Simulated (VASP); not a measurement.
# Fe (R-3m) in VASP: single point with PBE

Aim: the single point of Fe with PBE.

Everything below comes from runs of VASP 6.6.1. Logs are shortened: lines on timing, memory, paths and dates and some standing lists are left out, and cuts for length are marked.

## Step 1: The cell of the first run

Symmetry: R-3m, No. 166, trigonal system. Conventional cell: a = 5.877 Å, b = 5.877 Å, c = 15.033 Å, α = 90.00°, β = 90.00°, γ = 120.00°. Within 2.6 Å of Fe (site symmetry m) lie 6 Fe at 2.00 to 2.16 Å. Within 2.8 Å of Fe (site symmetry m) lie 7 Fe at 2.13 to 2.41 Å.

## Step 2: Single point, PBE, collinear spin, ferromagnetic start

Contents of INCAR:

```
PREC = Accurate
ENCUT = 520
EDIFF = 1E-6
ISMEAR = 0
SIGMA = 0.1
LREAL = F
LASPH = T
NELM = 150
ALGO = Normal
ISIF = 2
LWAVE = F
LCHARG = F
ISPIN = 2
MAGMOM = 4 4 4 4 4 4 4 4 4 4 4 4
LORBIT = 11
LMAXMIX = 4
GGA = PE
NBANDS = 64
KPAR = 4
```

Contents of KPOINTS:

```
Automatic mesh
0
Gamma
  6 6 6
```

Contents of POSCAR:

```
Fe
1.0
    2.9383093086      1.6964336703      5.0109990474
   -2.9383093086      1.6964336703      5.0109990474
    0.0000000000     -3.3928673405      5.0109990474
Fe
12
Direct
    0.0101900000      0.6536100000      0.0101900000
    0.0101900000      0.0101900000      0.6536100000
    0.6536100000      0.0101900000      0.0101900000
    0.9898100000      0.3463900000      0.9898100000
    0.3463900000      0.9898100000      0.9898100000
    0.9898100000      0.9898100000      0.3463900000
    0.2211800000      0.6306000000      0.2211800000
    0.2211800000      0.2211800000      0.6306000000
    0.6306000000      0.2211800000      0.2211800000
    0.7788200000      0.3694000000      0.7788200000
    0.3694000000      0.7788200000      0.7788200000
    0.7788200000      0.7788200000      0.3694000000
```

Potentials or basis: VASP PAW PBE potentials, release 64 (Fe).

On the command line:

```bash
> cat potpaw_PBE.64/Fe/POTCAR > POTCAR
> mpirun -np 4 vasp_std > vasp.out
```

OUTCAR:

```text
PREC = Accurate
   ENCUT = 520
   EDIFF = 1E-6
   ISMEAR = 0
   LREAL = F
   LASPH = T
   NELM = 150
   ISIF = 2
   ISPIN = 2
   LORBIT = 11
   GGA = PE

 ion  position               nearest neighbor table
   1  0.010  0.654  0.010-   4 2.00   2 2.10   3 2.10   7 2.15  12 2.16  11 2.16
   2  0.010  0.010  0.654-   6 2.00   3 2.10   1 2.10   8 2.15  10 2.16  11 2.16
   3  0.654  0.010  0.010-   5 2.00   2 2.10   1 2.10   9 2.15  12 2.16  10 2.16
   4  0.990  0.346  0.990-   1 2.00   6 2.10   5 2.10  10 2.15   8 2.16   9 2.16
   5  0.346  0.990  0.990-   3 2.00   6 2.10   4 2.10  11 2.15   8 2.16   7 2.16
   6  0.990  0.990  0.346-   2 2.00   4 2.10   5 2.10  12 2.15   9 2.16   7 2.16
   7  0.221  0.631  0.221-  11 2.13  12 2.13   1 2.15   5 2.16   6 2.16   8 2.41   9 2.41
   8  0.221  0.221  0.631-  10 2.13  11 2.13   2 2.15   4 2.16   5 2.16   7 2.41   9 2.41
   9  0.631  0.221  0.221-  10 2.13  12 2.13   3 2.15   4 2.16   6 2.16   8 2.41   7 2.41
  10  0.779  0.369  0.779-   9 2.13   8 2.13   4 2.15   3 2.16   2 2.16  12 2.41  11 2.41
  11  0.369  0.779  0.779-   7 2.13   8 2.13   5 2.15   1 2.16   2 2.16  12 2.41  10 2.41
  12  0.779  0.779  0.369-   7 2.13   9 2.13   6 2.15   3 2.16   1 2.16  10 2.41  11 2.41

  LATTYP: Found a trigonal (rhomboedric) cell.
 ALAT       =     6.0515832840
 COS(alpha) =     0.5284942553

  Lattice vectors:

 A1 = (   2.9383093086,   1.6964336703,   5.0109990474)
 A2 = (  -2.9383093086,   1.6964336703,   5.0109990474)
 A3 = (   0.0000000000,  -3.3928673405,   5.0109990474)

Analysis of symmetry for initial positions (statically):
=====================================================================
 Subroutine PRICEL returns:
 Original cell was already a primitive cell.

 Routine SETGRP: Setting up the symmetry group for a
 trigonal (rhombohedral) supercell.

 Subroutine GETGRP returns: Found 12 space group operations
 (whereof 12 operations were pure point group operations)
 out of a pool of 12 trial point group operations.

The static configuration has the point symmetry D_3d.

Analysis of symmetry for dynamics (positions and initial velocities):
=====================================================================
 Subroutine PRICEL returns:
 Original cell was already a primitive cell.

 Routine SETGRP: Setting up the symmetry group for a
 trigonal (rhombohedral) supercell.

 Subroutine GETGRP returns: Found 12 space group operations
 (whereof 12 operations were pure point group operations)
 out of a pool of 12 trial point group operations.

The dynamic configuration has the point symmetry D_3d.

Analysis of structural, dynamic, and magnetic symmetry:
=====================================================================
 Subroutine PRICEL returns:
 Original cell was already a primitive cell.

 Routine SETGRP: Setting up the symmetry group for a
 trigonal (rhombohedral) supercell.

 Subroutine GETGRP returns: Found 12 space group operations
 (whereof 12 operations were pure point group operations)
 out of a pool of 12 trial point group operations.

The overall configuration has the point symmetry D_3d.

 Subroutine INISYM returns: Found 12 space group operations
 (whereof 12 operations are pure point group operations),
 and found     1 'primitive' translations

----------------------------------------------------------------------------------------

                                     Primitive cell

  volume of cell :     149.8684

  direct lattice vectors                    reciprocal lattice vectors
     2.938309309  1.696433670  5.010999047     0.170165884  0.098245319  0.066520335
    -2.938309309  1.696433670  5.010999047    -0.170165884  0.098245319  0.066520335
     0.000000000 -3.392867341  5.010999047     0.000000000 -0.196490637  0.066520335

  length of vectors
     6.051583284  6.051583284  6.051583284     0.207445235  0.207445235  0.207445235

  position of ions in fractional coordinates (direct lattice)
     0.010190000  0.653610000  0.010190000
     0.010190000  0.010190000  0.653610000
     0.653610000  0.010190000  0.010190000
     0.989810000  0.346390000  0.989810000
     0.346390000  0.989810000  0.989810000
     0.989810000  0.989810000  0.346390000
     0.221180000  0.630600000  0.221180000
     0.221180000  0.221180000  0.630600000
[... 93 lines left out ...]
   EDIFFG = 0.1E-04   stopping-criterion for IOM
   NSW    =      0    number of steps for IOM
   IBRION =     -1    ionic relax: 0-MD 1-quasi-New 2-CG
   NFREE  =      0    steps in history (QN), initial steepest desc. (CG)
   ISIF   =      2    stress and relaxation
   ISYM   =      2    0-nonsym 1-usesym 2-fastsym
   POTIM  = 0.5000    time-step for ionic-motion
   TEBEG  =    0.0;   TEEND  =   0.0 temperature during run
   PSTRESS=    0.0 pullay stress
   NELECT =      96.0000    total number of electrons
   NUPDOWN=      -1.0000    fix difference up-down
   EMIN   =  10.00;   EMAX   =-10.00  energy-range for DOS
   EFERMI =   0.00;   METHOD = LEGACY
   ISMEAR =     0;   SIGMA  =   0.10  broadening in eV -4-tet -1-fermi 0-gaus
   EFERMI_NEDOS =   21; number of points for ismear=-14 and -15
   IALGO  =     38    algorithm
   IMIX   =      4    mixing-type and parameters
     AMIX     =   0.40;   BMIX     =  1.00
     AMIX_MAG =   1.60;   BMIX_MAG =  1.00
  volume/ion in A,a.u.               =      12.49        84.28
  Fermi-wavevector in a.u.,A,eV,Ry     =   1.411222  2.666822 27.096639  1.991547
  Thomas-Fermi vector in A             =   2.533095
   LORBIT       =     11    0 simple, 1 ext, 2 COOP (PROOUT), +10 PAW based schemes
   GGA     = PE    functional components
   LHFCALC =     F    Hartree Fock is set to
   AEXX    =    0.0000 exact exchange contribution
   IVDW    =     0    specifies the selected vdW correction
   LEPSILON=     F    determine dielectric tensor
   LRPA    =     F    only Hartree local field effects (RPA)
 spin polarized calculation
 Gauss-broadening in eV      SIGMA  =   0.10
  energy-cutoff  :      520.00
  volume of cell :      149.87
 maximum number of plane-waves:      4046
 NGX is ok and might be reduce to    48

 number of electron      96.0000014 magnetization      10.4973821

 number of electron      96.0000012 magnetization       0.9130853

 Free energy of the ion-electron system (eV)
  ---------------------------------------------------
  ext. energy  EPLUGINS =         0.00000000
  ---------------------------------------------------
  free energy    TOTEN  =       -83.62689783 eV

  energy without entropy =      -83.53698361  energy(sigma->0) =      -83.58194072

 E-fermi :   4.8181     XC(G=0): -12.1810

 val. band max:        4.8176596897   @ k =  -0.3333   0.5000   0.1667
 cond. band min:       4.8194615204   @ k =  -0.3333   0.5000   0.3333
 fundamental gap:      0.0018018307
 Fermi energy:         4.8180907291

 spin component 1

 k-point     1 :       0.0000    0.0000    0.0000
  band No.  band energies     occupation
      1      -2.9905      1.00000
      2      -1.1424      1.00000
      3       0.2462      1.00000
      4       0.7226      1.00000
      5       0.7226      1.00000
      6       0.7692      1.00000
[... 1501 lines left out ...]
     59       6.0306      0.00000
     60       6.1205      0.00000

 [... further k-points ...]

 spin component 2

 k-point     1 :       0.0000    0.0000    0.0000
  band No.  band energies     occupation
      1      -2.9713      1.00000
      2      -1.0854      1.00000
      3       0.2514      1.00000
      4       0.7356      1.00000
      5       0.7356      1.00000
      6       0.8137      1.00000
[... 1501 lines left out ...]
     59       6.0882      0.00000
     60       6.1850      0.00000

 [... further k-points ...]

 [bands above 60 left out]

------------------------ aborting loop because EDIFF is reached ----------------------------------------

  FORCE on cell =-STRESS in cart. coord.  units (eV):
  Direction    XX          YY          ZZ          XY          YZ          ZX
  --------------------------------------------------------------------------------------
  -------------------------------------------------------------------------------------
  Total       30.4938165     30.4938165     28.4601466      0.0000000      0.0000000      0.0000000
  in kB      325.9960968    325.9960968    304.2550186      0.0000000      0.0000000      0.0000000
  external PRESSURE =     318.7490708 kB  Pullay stress =       0.0000000 kB

 VOLUME and BASIS-vectors are now :
 -----------------------------------------------------------------------------
  energy-cutoff  :      520.00
  volume of cell :      149.87
      direct lattice vectors                 reciprocal lattice vectors
     2.938309309  1.696433670  5.010999047     0.170165884  0.098245319  0.066520335
    -2.938309309  1.696433670  5.010999047    -0.170165884  0.098245319  0.066520335
     0.000000000 -3.392867341  5.010999047     0.000000000 -0.196490637  0.066520335

 POSITION                                       TOTAL-FORCE (eV/Angst)
 -----------------------------------------------------------------------------------
     -1.89057      1.09152      3.37736         2.792089     -1.612014     -2.377296
      0.00000     -2.18304      3.37736         0.000000      3.224027     -2.377296
      1.89057      1.09152      3.37736        -2.792089     -1.612014     -2.377296
      1.89057     -1.09152     11.65563        -2.792089      1.612014      2.377296
     -1.89057     -1.09152     11.65563         2.792089      1.612014      2.377296
      0.00000      2.18304     11.65563         0.000000     -3.224027      2.377296
     -1.20300      0.69455      5.37660         3.955297     -2.283592      0.645429
      0.00000     -1.38911      5.37660         0.000000      4.567184      0.645429
      1.20300      0.69455      5.37660        -3.955297     -2.283592      0.645429
      1.20300     -0.69455      9.65640        -3.955297      2.283592     -0.645429
     -1.20300     -0.69455      9.65640         3.955297      2.283592     -0.645429
      0.00000      1.38911      9.65640         0.000000     -4.567184     -0.645429
 -----------------------------------------------------------------------------------
    total drift:                               -0.000000     -0.000000      0.000000

  FREE ENERGIE OF THE ION-ELECTRON SYSTEM (eV)
  ---------------------------------------------------
  free  energy   TOTEN  =       -83.6268978303 eV

  energy  without entropy=      -83.5369836136  energy(sigma->0) =      -83.58194072

 total charge

# of ion       s       p       d       tot
------------------------------------------
    1        0.642   0.637   6.617   7.897
    2        0.642   0.637   6.617   7.897
    3        0.642   0.637   6.617   7.897
    4        0.642   0.637   6.617   7.897
    5        0.642   0.637   6.617   7.897
    6        0.642   0.637   6.617   7.897
    7        0.614   0.602   6.513   7.729
    8        0.614   0.602   6.513   7.729
    9        0.614   0.602   6.513   7.729
   10        0.614   0.602   6.513   7.729
   11        0.614   0.602   6.513   7.729
   12        0.614   0.602   6.513   7.729
--------------------------------------------------
tot          7.537   7.438  78.779  93.754

 magnetization (x)

# of ion       s       p       d       tot
------------------------------------------
    1       -0.001   0.002  -0.012  -0.011
    2       -0.001   0.002  -0.012  -0.011
    3       -0.001   0.002  -0.012  -0.011
    4       -0.001   0.002  -0.012  -0.011
    5       -0.001   0.002  -0.012  -0.011
    6       -0.001   0.002  -0.012  -0.011
    7        0.000   0.002   0.157   0.159
    8        0.000   0.002   0.157   0.159
    9        0.000   0.002   0.157   0.159
   10        0.000   0.002   0.157   0.159
   11        0.000   0.002   0.157   0.159
   12        0.000   0.002   0.157   0.159
--------------------------------------------------
tot         -0.007   0.024   0.871   0.888
```

Wall time 13 min (4 MPI ranks of Oxide Virtual Turin-like, shared host); peak memory 0.64 GiB.

Results:

```yaml
Free_energy: -83.6269 eV
Pressure: 31.9 GPa
Largest_force: 4.613 eV/Å
Net_moment: 0.91 μB per cell
Site_moments: Fe -0.01, +0.16 (each value once) μB
Valence_electrons_inside_the_program's_atomic_spheres: Fe 7.90, 7.73 (each value once)
```

Forces in eV/Å, atoms in the order of the input:
```
Fe   2.792 -1.612 -2.377
Fe   0.000  3.224 -2.377
Fe  -2.792 -1.612 -2.377
Fe  -2.792  1.612  2.377
Fe   2.792  1.612  2.377
Fe   0.000 -3.224  2.377
Fe   3.955 -2.284  0.645
Fe   0.000  4.567  0.645
Fe  -3.955 -2.284  0.645
Fe  -3.955  2.284 -0.645
Fe   3.955  2.284 -0.645
Fe   0.000 -4.567 -0.645
```

Stress tensor (GPa, compression positive):
```
32.60  0.00  0.00
 0.00 32.60  0.00
 0.00  0.00 30.43
```

Levels at points of the mesh, in eV from the Fermi level:
Spin up:
| k point | band 46 | band 47 | band 48 | band 49 | band 50 | band 51 |
| --- | --- | --- | --- | --- | --- | --- |
| (0.00, 0.00, 0.00) | -0.35 | -0.20 | -0.04 | -0.04 | 0.37 | 0.43 |
| (0.50, 0.00, 0.00) | -0.29 | -0.11 | -0.03 | -0.02 | 0.19 | 0.48 |
| (0.50, 0.50, 0.00) | -0.43 | -0.43 | -0.23 | -0.17 | 0.18 | 0.27 |
| (0.50, 0.50, 0.50) | -0.12 | 0.06 | 0.06 | 0.13 | 0.13 | 0.15 |
Spin down:
| k point | band 43 | band 44 | band 45 | band 46 | band 47 | band 48 | band 49 | band 50 | band 51 | band 52 |
| --- | --- | --- | --- | --- | --- | --- | --- | --- | --- | --- |
| (0.00, 0.00, 0.00) | -0.54 | -0.54 | -0.28 | -0.28 | -0.14 | 0.17 | 0.17 | 0.40 | 0.51 | 0.51 |
| (0.50, 0.00, 0.00) | -0.61 | -0.60 | -0.51 | -0.22 | -0.06 | 0.03 | 0.14 | 0.26 | 0.63 | 0.65 |
| (0.50, 0.50, 0.00) | -0.59 | -0.56 | -0.47 | -0.34 | -0.32 | -0.13 | -0.06 | 0.25 | 0.45 | 0.47 |
| (0.50, 0.50, 0.50) | -0.72 | -0.19 | -0.03 | -0.03 | 0.14 | 0.14 | 0.21 | 0.22 | 0.22 | 0.73 |

Caveat: the cell stands under pressure; forces of over 1 eV/Å act on the atoms, so gaps and moduli don't describe the material at rest.
